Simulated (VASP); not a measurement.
**MoS2: single point with PBE**

System: MoS2, a slab with vacuum.

```
CELL_PARAMETERS angstrom
3.22746 0.00000 0.00000
-1.61373 2.79507 0.00000
0.00000 0.00000 18.08908
ATOMIC_POSITIONS crystal
Mo 0.00000 0.00000 0.50055
S 0.66667 0.33333 0.58539
S 0.33333 0.66667 0.41461
```

| Quantity | Value |
| --- | --- |
| Program | VASP 6.6.1 |
| Task | single point |
| Functional | PBE |
| Potentials or basis | VASP PAW PBE potentials, release 64 (Mo_sv, S) |
| Cutoff | 400 eV |
| k mesh | 12 × 12 × 1 |
| Occupations | gaussian, width 0.02 eV |
| Spin | no spin polarisation |
| Dipole correction | no |
| Further INCAR settings | ALGO = Normal; EDIFF = 1e-06; NBANDS = 20; NELMDL = -8 |

* Largest force: 0.442 eV/Å
* Band gap on the k mesh: zero (bands 13 and 14 overlap by 0.94 eV)

Forces on the atoms (eV/Å):
```
Mo   0.000  0.000 -0.218
S    0.000  0.000  0.442
S    0.000  0.000 -0.224
```

Levels at points of the mesh, in eV from the Fermi level:
```
           k point  band 10  band 11  band 12  band 13  band 14  band 15  band 16  band 17
(0.00, 0.00, 0.00)    -2.81    -0.97    -0.97    -0.67    -0.38    -0.38     3.25     3.25
(0.50, 0.00, 0.00)    -4.14    -2.81    -1.92    -1.72     0.91     1.70     3.45     4.31
```

Run time: 56 s on 1 thread of Intel Xeon 8481C, on a shared host, peak memory 0.24 GiB.

Caveat: there is no dipole correction, which matters where the two faces differ.
